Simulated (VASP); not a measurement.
# Pt (Im-3m) in VASP: further runs

The runs below take Pt through single point, relaxation of cell and atoms, with PBE.

All numbers are computed with VASP 6.6.1; they aren't measurements. Logs are shortened: lines on timing, memory, paths and dates and some standing lists are left out, and cuts for length are marked.

## Step 1: The cell of the first run

The structure is cubic, space group Im-3m (No. 229). Conventional cell: a = 3.171 Å, b = 3.171 Å, c = 3.171 Å, α = 90.00°, β = 90.00°, γ = 90.00°. Within 3.6 Å of Pt (site symmetry m-3m) lie 14 Pt at 2.75 to 3.17 Å.

This isn't the form of Pt at room conditions, which is fcc.

## Step 2: Single point, PBE

INCAR

```
PREC = Accurate ; ENCUT = 500
EDIFF = 1E-6 ; ISMEAR = 0
SIGMA = 0.1 ; LREAL = False
LASPH = True ; NELM = 120
ALGO = Normal ; ISIF = 2
LWAVE = False ; LCHARG = False
GGA = PE ; NBANDS = 11
GGA_COMPAT = False
```

KPOINTS

```
Automatic mesh
0
Gamma
  8 8 8
```

POSCAR

```
Pt
1.0
   -1.5852566797      1.5852566797      1.5852566797
    1.5852566797     -1.5852566797      1.5852566797
    1.5852566797      1.5852566797     -1.5852566797
Pt
1
Direct
    0.0000000000      0.0000000000      0.0000000000
```

Potentials or basis: VASP PAW PBE potentials, release 64 (Pt).

Started as:

```console
> cat potpaw_PBE.64/Pt/POTCAR > POTCAR
> mpirun -np 1 vasp_std > vasp.out
```

OUTCAR:

```text
PREC = Accurate
   ENCUT = 500
   EDIFF = 1E-6
   ISMEAR = 0
   LREAL = False
   LASPH = True
   NELM = 120
   ISIF = 2
   GGA = PE

 ion  position               nearest neighbor table
   1  0.000  0.000  0.000-

  LATTYP: Found a body centered cubic cell.
 ALAT       =     3.1705133594

  Lattice vectors:

 A1 = (  -1.5852566797,   1.5852566797,   1.5852566797)
 A2 = (   1.5852566797,  -1.5852566797,   1.5852566797)
 A3 = (   1.5852566797,   1.5852566797,  -1.5852566797)

Analysis of symmetry for initial positions (statically):
=====================================================================
 Subroutine PRICEL returns:
 Original cell was already a primitive cell.

 Routine SETGRP: Setting up the symmetry group for a
 body centered cubic supercell.

 Subroutine GETGRP returns: Found 48 space group operations
 (whereof 48 operations were pure point group operations)
 out of a pool of 48 trial point group operations.

The static configuration has the point symmetry O_h .

Analysis of symmetry for dynamics (positions and initial velocities):
=====================================================================
 Subroutine PRICEL returns:
 Original cell was already a primitive cell.

 Routine SETGRP: Setting up the symmetry group for a
 body centered cubic supercell.

 Subroutine GETGRP returns: Found 48 space group operations
 (whereof 48 operations were pure point group operations)
 out of a pool of 48 trial point group operations.

The dynamic configuration has the point symmetry O_h .

 Subroutine INISYM returns: Found 48 space group operations
 (whereof 48 operations are pure point group operations),
 and found     1 'primitive' translations

----------------------------------------------------------------------------------------

                                     Primitive cell

  volume of cell :      15.9352

  direct lattice vectors                    reciprocal lattice vectors
    -1.585256680  1.585256680  1.585256680     0.000000000  0.315406335  0.315406335
     1.585256680 -1.585256680  1.585256680     0.315406335  0.000000000  0.315406335
     1.585256680  1.585256680 -1.585256680     0.315406335  0.315406335  0.000000000

  length of vectors
     2.745745112  2.745745112  2.745745112     0.446051917  0.446051917  0.446051917

  position of ions in fractional coordinates (direct lattice)
     0.000000000  0.000000000  0.000000000

  ion indices of the primitive-cell ions
   primitive index   ion index
                 1           1

----------------------------------------------------------------------------------------

 KPOINTS: Automatic mesh

Automatic generation of k-mesh.
 Grid dimensions read from file:
 generate k-points for:    8    8    8

 Generating k-lattice:

  Cartesian coordinates                     Fractional coordinates (reciprocal lattice)
     0.000000000  0.039425792  0.039425792     0.125000000  0.000000000  0.000000000
     0.039425792  0.000000000  0.039425792     0.000000000  0.125000000  0.000000000
     0.039425792  0.039425792  0.000000000     0.000000000  0.000000000  0.125000000

  Length of vectors
     0.055756490  0.055756490  0.055756490

  Shift w.r.t. Gamma in fractional coordinates (k-lattice)
     0.000000000  0.000000000  0.000000000

 Subroutine IBZKPT returns following result:
 ===========================================

 Found     29 irreducible k-points:

 Following reciprocal coordinates:
            Coordinates               Weight
  0.000000  0.000000  0.000000      1.000000
  0.125000  0.000000  0.000000     12.000000
  0.250000  0.000000  0.000000     12.000000
  0.375000  0.000000  0.000000     12.000000
  0.500000  0.000000  0.000000      6.000000
  0.125000  0.125000  0.000000     24.000000
[... 16 lines left out ...]
 -0.250000  0.250000  0.250000      6.000000
 -0.375000  0.375000  0.250000     24.000000
 [... further k-points ...]
   k-points           NKPTS =     29   k-points in BZ     NKDIM =     29   number of bands    NBANDS=     11
   number of dos      NEDOS =    301   number of ions     NIONS =      1
   total plane-waves  NPLWV =   8000
   dimension x,y,z NGX =    20 NGY =   20 NGZ =   20
   dimension x,y,z NGXF=    40 NGYF=   40 NGZF=   40
   ions per type =               1
   NGX,Y,Z   is equivalent  to a cutoff of  12.11, 12.11, 12.11 a.u.
   NGXF,Y,Z  is equivalent  to a cutoff of  24.22, 24.22, 24.22 a.u.
 SYSTEM =  unknown system
   PREC   = accura    normal or accurate (medium, high low for compatibility)
   ISTART =      0    job   : 0-new  1-cont  2-samecut
   ICHARG =      2    charge: 1-file 2-atom 10-const
   ISPIN  =      1    spin polarized calculation?
   LNONCOLLINEAR =      F non collinear calculations
   LSORBIT =      F    spin-orbit coupling
   LASPH  =      T    aspherical Exc in radial PAW
   ENCUT  =  500.0 eV  36.75 Ry    6.06 a.u.   5.01  5.01  5.01*2*pi/ulx,y,z
   NELM   =    120;   NELMIN=  2; NELMDL= -5     # of ELM steps
   EDIFF  = 0.1E-05   stopping-criterion for ELM
   LREAL  =      F    real-space projection
   EDIFFG = 0.1E-04   stopping-criterion for IOM
   NSW    =      0    number of steps for IOM
   IBRION =     -1    ionic relax: 0-MD 1-quasi-New 2-CG
   NFREE  =      0    steps in history (QN), initial steepest desc. (CG)
   ISIF   =      2    stress and relaxation
   ISYM   =      2    0-nonsym 1-usesym 2-fastsym
   POTIM  = 0.5000    time-step for ionic-motion
   TEBEG  =    0.0;   TEEND  =   0.0 temperature during run
   PSTRESS=    0.0 pullay stress
   NELECT =      10.0000    total number of electrons
   NUPDOWN=      -1.0000    fix difference up-down
   EMIN   =  10.00;   EMAX   =-10.00  energy-range for DOS
   EFERMI =   0.00;   METHOD = LEGACY
   ISMEAR =     0;   SIGMA  =   0.10  broadening in eV -4-tet -1-fermi 0-gaus
   EFERMI_NEDOS =   21; number of points for ismear=-14 and -15
   IALGO  =     38    algorithm
   IMIX   =      4    mixing-type and parameters
     AMIX     =   0.40;   BMIX     =  1.00
     AMIX_MAG =   1.60;   BMIX_MAG =  1.00
  volume/ion in A,a.u.               =      15.94       107.54
  Fermi-wavevector in a.u.,A,eV,Ry     =   1.401593  2.648627 26.728140  1.964463
  Thomas-Fermi vector in A             =   2.524439
   LORBIT       =      0    0 simple, 1 ext, 2 COOP (PROOUT), +10 PAW based schemes
   GGA     = PE    functional components
   LHFCALC =     F    Hartree Fock is set to
   AEXX    =    0.0000 exact exchange contribution
   IVDW    =     0    specifies the selected vdW correction
   LEPSILON=     F    determine dielectric tensor
   LRPA    =     F    only Hartree local field effects (RPA)
 non-spin polarized calculation
 Gauss-broadening in eV      SIGMA  =   0.10
  energy-cutoff  :      500.00
  volume of cell :       15.94
 maximum number of plane-waves:       420
   NGX =  9   NGY =  9   NGZ =  9

 number of electron      10.0000000 magnetization

 Free energy of the ion-electron system (eV)
  ---------------------------------------------------
  ext. energy  EPLUGINS =         0.00000000
  ---------------------------------------------------
  free energy    TOTEN  =        -5.94159652 eV

  energy without entropy =       -5.92591174  energy(sigma->0) =       -5.93375413

 E-fermi :  10.1164     XC(G=0): -13.1494

 val. band max:       10.1016635174   @ k =  -0.3750   0.3750   0.1250
 cond. band min:      10.1268657678   @ k =  -0.3750   0.5000   0.1250
 fundamental gap:      0.0252022504
 Fermi energy:        10.1163508005

 k-point     1 :       0.0000    0.0000    0.0000
  band No.  band energies     occupation
      1       0.6403      2.00000
      2       6.6376      2.00000
      3       6.6376      2.00000
      4       6.6376      2.00000
      5       9.0852      2.00000
      6       9.0852      2.00000
      7      27.1459      0.00000
      8      27.1459      0.00000
      9      27.1459      0.00000
     10      37.0741      0.00000
     11      37.0769      0.00000

 k-point     2 :       0.1250    0.0000    0.0000
  band No.  band energies     occupation
      1       1.2552      2.00000
      2       6.4050      2.00000
      3       6.6268      2.00000
      4       7.1323      2.00000
      5       8.8264      2.00000
      6       9.1041      2.00000
      7      27.2972      0.00000
      8      27.3635      0.00000
      9      28.0491      0.00000
     10      33.2712      0.00000
     11      33.4347      0.00000

 k-point     3 :       0.2500    0.0000    0.0000
  band No.  band energies     occupation
      1       2.7332      2.00000
      2       5.8859      2.00000
      3       6.6762      2.00000
      4       8.4889      2.00000
      5       8.6643      2.00000
      6       9.1861      2.00000
      7      24.4676      0.00000
      8      26.0791      0.00000
      9      30.4458      0.00000
     10      31.4947      0.00000
     11      32.4794      0.00000

 k-point     4 :       0.3750    0.0000    0.0000
  band No.  band energies     occupation
      1       3.5658      2.00000
      2       5.4158      2.00000
      3       8.1071      2.00000
      4       8.9879      2.00000
      5       9.3241      2.00000
      6      10.2060      0.20492
      7      19.3732      0.00000
      8      24.1062      0.00000
      9      27.5398      0.00000
     10      33.4013      0.00000
     11      33.7161      0.00000
[... 239 lines left out ...]
 k-point    22 :       0.2500    0.2500    0.2500
  band No.  band energies     occupation
      1       5.8465      2.00000
      2       5.8465      2.00000
      3       5.8465      2.00000
      4       9.4664      2.00000
      5       9.4664      2.00000
      6      14.7910      0.00000
      7      19.4041      0.00000
      8      19.4041      0.00000
      9      19.4041      0.00000
     10      37.9750      0.00000
     11      37.9750      0.00000

 k-point    23 :      -0.2500    0.2500    0.2500
  band No.  band energies     occupation
      1       4.4833      2.00000
      2       6.2464      2.00000
      3       7.3531      2.00000
      4       7.3531      2.00000
      5       8.3999      2.00000
      6      10.0982      1.20301
      7      24.5492      0.00000
      8      26.3981      0.00000
      9      26.3981      0.00000
     10      27.7251      0.00000
     11      35.9904      0.00000

 k-point    24 :      -0.3750    0.3750    0.2500
  band No.  band energies     occupation
      1       4.9829      2.00000
      2       5.5430      2.00000
      3       7.3638      2.00000
      4       8.0089      2.00000
      5       9.8724      1.99944
      6      11.7399      0.00000
      7      20.7410      0.00000
      8      23.5412      0.00000
      9      25.8226      0.00000
     10      28.8509      0.00000
     11      35.2687      0.00000

 [... further k-points ...]
[... 5 lines left out ...]
  --------------------------------------------------------------------------------------
  -------------------------------------------------------------------------------------
  Total       -0.0455501     -0.0455501     -0.0455501      0.0000000     -0.0000000      0.0000000
  in kB       -4.5797455     -4.5797455     -4.5797455      0.0000000     -0.0000000      0.0000000
  external PRESSURE =      -4.5797455 kB  Pullay stress =       0.0000000 kB

 VOLUME and BASIS-vectors are now :
 -----------------------------------------------------------------------------
  energy-cutoff  :      500.00
  volume of cell :       15.94
      direct lattice vectors                 reciprocal lattice vectors
    -1.585256680  1.585256680  1.585256680     0.000000000  0.315406335  0.315406335
     1.585256680 -1.585256680  1.585256680     0.315406335  0.000000000  0.315406335
     1.585256680  1.585256680 -1.585256680     0.315406335  0.315406335  0.000000000

 POSITION                                       TOTAL-FORCE (eV/Angst)
 -----------------------------------------------------------------------------------
      0.00000      0.00000      0.00000        -0.000000     -0.000000     -0.000000
 -----------------------------------------------------------------------------------
    total drift:                                0.000000     -0.000000      0.000000

  FREE ENERGIE OF THE ION-ELECTRON SYSTEM (eV)
  ---------------------------------------------------
  free  energy   TOTEN  =        -5.9415965174 eV

  energy  without entropy=       -5.9259117414  energy(sigma->0) =       -5.93375413
```

Run time: 4 s. Hardware: 1 thread of Intel Xeon 8481C, shared host; peak memory 0.12 GiB.

Results:

- Free energy: -5.9416 eV
- Pressure: -0.5 GPa
- Band gap on the k mesh: zero (bands 5 and 6 overlap by 1.94 eV)

Caveat: spin-orbit coupling is left out, which moves the levels of the heavy elements.

## Step 3: Relaxation of cell and atoms, PBE

This run uses another cell than the first one, of 15.10 Å³/atom.

INCAR

```
SYSTEM = Pt
ALGO = Normal
EDIFF = 1E-7
EDIFFG = -0.05
ENCUT = 500
GGA = PE
GGA_COMPAT = .FALSE.
IBRION = 2
ISIF = 3
ISMEAR = 0
LASPH = .TRUE.
LCHARG = .FALSE.
LREAL = .FALSE.
LWAVE = .FALSE.
NELM = 120
NELMIN = 4
NSW = 100
PREC = Accurate
SIGMA = 0.1
```

KPOINTS

```
k-points
0
G
  8 8 8
  0 0 0
```

POSCAR

```
Pt
1.0
   -1.5570610896      1.5570610896      1.5570610896
    1.5570610896     -1.5570610896      1.5570610896
    1.5570610896      1.5570610896     -1.5570610896
Pt
1
Direct
    0.0000000000      0.0000000000      0.0000000000
```

Potentials or basis: VASP PAW PBE potentials, release 64 (Pt).

Started as:

```console
> cat potpaw_PBE.64/Pt/POTCAR > POTCAR
> mpirun -np 1 vasp_std > vasp.out
```

OUTCAR:

```text
SYSTEM = Pt
   EDIFF = 1E-7
   EDIFFG = -0.05
   ENCUT = 500
   GGA = PE
   IBRION = 2
   ISIF = 3
   ISMEAR = 0
   LASPH = .TRUE.
   LREAL = .FALSE.
   NELM = 120
   NELMIN = 4
   NSW = 100
   PREC = Accurate

 ion  position               nearest neighbor table
   1  0.000  0.000  0.000-

  LATTYP: Found a body centered cubic cell.
 ALAT       =     3.1141221792

  Lattice vectors:

 A1 = (  -1.5570610896,   1.5570610896,   1.5570610896)
 A2 = (   1.5570610896,  -1.5570610896,   1.5570610896)
 A3 = (   1.5570610896,   1.5570610896,  -1.5570610896)

Analysis of symmetry for initial positions (statically):
=====================================================================
 Subroutine PRICEL returns:
 Original cell was already a primitive cell.

 Routine SETGRP: Setting up the symmetry group for a
[... 211 lines left out ...]
 Fermi energy:         7.9640915381

 k-point     1 :       0.0000    0.0000    0.0000
  band No.  band energies     occupation
      1      -0.2340      2.00000
      2       5.1285      2.00000
      3       5.1285      2.00000
      4       5.1285      2.00000
      5       7.1400      2.00000
      6       7.1400      2.00000
      7      24.9550      0.00000
      8      24.9550      0.00000
      9      24.9550      0.00000
[... 345 lines left out ...]
--------------------------------------- Ionic step        4  -------------------------------------------

 number of electron      10.0000000 magnetization

 Free energy of the ion-electron system (eV)
  ---------------------------------------------------
  ext. energy  EPLUGINS =         0.00000000
  ---------------------------------------------------
  free energy    TOTEN  =        -5.94102671 eV

  energy without entropy =       -5.92534677  energy(sigma->0) =       -5.93318674

 E-fermi :  10.1452     XC(G=0): -13.1590

 val. band max:       10.1306551723   @ k =  -0.3750   0.3750   0.1250
 cond. band min:      10.1557642370   @ k =  -0.3750   0.5000   0.1250
 fundamental gap:      0.0251090647
 Fermi energy:        10.1451640248

 k-point     1 :       0.0000    0.0000    0.0000
  band No.  band energies     occupation
      1       0.6521      2.00000
      2       6.6575      2.00000
      3       6.6575      2.00000
      4       6.6575      2.00000
      5       9.1111      2.00000
      6       9.1111      2.00000
      7      27.1741      0.00000
      8      27.1741      0.00000
      9      27.1741      0.00000
[... 304 lines left out ...]
  FREE ENERGIE OF THE ION-ELECTRON SYSTEM (eV)
  ---------------------------------------------------
  free  energy   TOTEN  =        -5.9410267093 eV

  energy  without entropy=       -5.9253467671  energy(sigma->0) =       -5.93318674

 reached required accuracy - stopping structural energy minimisation
```

CONTCAR:

```text
Pt
   1.00000000000000
    -1.5844039619296102    1.5844039619296102    1.5844039619296102
     1.5844039619296102   -1.5844039619296102    1.5844039619296102
     1.5844039619296102    1.5844039619296102   -1.5844039619296102
  Pt
     1
Direct
     0.0000000000000000    0.0000000000000000    0.0000000000000000

  0.00000000E+00  0.00000000E+00  0.00000000E+00
```

Wall time 9.2 s (1 thread of Intel Xeon (Emerald Rapids), shared host); peak memory 0.13 GiB.

Results:

```
Free energy                           : -5.9410 eV
Relaxed volume                        : 15.91 Å³/atom
Relaxed cell                          : a = 2.744 Å, b = 2.744 Å, c = 2.744 Å, α = 109.47°, β = 109.47°, γ = 109.47°
Space group after relaxing (to 0.1 Å) : Im-3m (No. 229)
Energy gained by relaxing             : 33.2 meV/atom
Ionic steps                           : 4
Pressure after relaxing               : -0.1 GPa
Band gap on the k mesh                : zero (bands 5 and 6 overlap by 1.95 eV)
```

The path:
```csv
step,energy change (eV),largest force (eV/Å),pressure (GPa),volume (Å³)
1,0.0000,0.0000,13.89,15.10
2,0.1406,0.0000,-21.51,18.15
3,-0.0331,0.0000,-0.59,15.95
4,-0.0332,0.0000,-0.06,15.91
```

Final structure:
```cif
data_structure
_symmetry_space_group_name_H-M 'P 1'
_symmetry_Int_Tables_number 1
_cell_length_a 2.7443
_cell_length_b 2.7443
_cell_length_c 2.7443
_cell_angle_alpha 109.471
_cell_angle_beta 109.471
_cell_angle_gamma 109.471
_cell_volume 15.91
loop_
_atom_site_label
_atom_site_type_symbol
_atom_site_fract_x
_atom_site_fract_y
_atom_site_fract_z
_atom_site_occupancy
Pt1 Pt 0.00000 0.00000 0.00000 1
```

Caveat: spin-orbit coupling is left out, which moves the levels of the heavy elements.

The gap in the log of VASP goes by the Fermi energy; the results here count the filled bands.